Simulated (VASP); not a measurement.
The system is SiRu.

```xyz
2
Lattice="2.9733 0.0000 0.0000 0.0000 2.9733 0.0000 0.0000 0.0000 2.9733" Properties=species:S:1:pos:R:3 pbc="T T T"
Ru    0.0000    0.0000    0.0000
Si    1.4867    1.4867    1.4867
```

This cell differs from its parent crystal: volume scaled by 1.06.

Base run:

- Program: VASP 6.6.1
- Functional: LDA
- Potentials or basis: VASP PAW LDA potentials, release 64 (Ru_pv, Si)
- Cutoff: 500 eV
- k mesh: 9 × 9 × 9
- Occupations: fermi-dirac, width 0.05 eV
- Spin: no spin polarisation

Its results: band gap on the k mesh zero (band 9 reaches 12.54 eV, above the bottom of band 10 at 12.29 eV); pressure -19.0 GPa.

Task: The run is repeated on the same cell with these changes: functional from LDA to r2SCAN; potentials or basis from VASP PAW LDA potentials, release 64 (Ru_pv, Si) to VASP PAW PBE potentials, release 64 (Ru_pv, Si); cutoff from 500 eV to 550 eV. What comes out?

Result: Band gap on the k mesh zero (band 9 reaches 12.69 eV, above the bottom of band 10 at 12.31 eV); pressure -14.0 GPa.

Caveats: the PAW data sets were made with another functional, which shifts forces and pressure a little (some runs).

Wall time of the runs with 2 atoms in the input: LDA single point, 15 s; r2SCAN single point, 72 s. They ran on one MPI rank of AMD EPYC 7R43 (Zen 3). Launch command: `mpirun -np 1 vasp_std > vasp.out`. This isn't a like-for-like benchmark. The hosts were shared, so the times are rough.
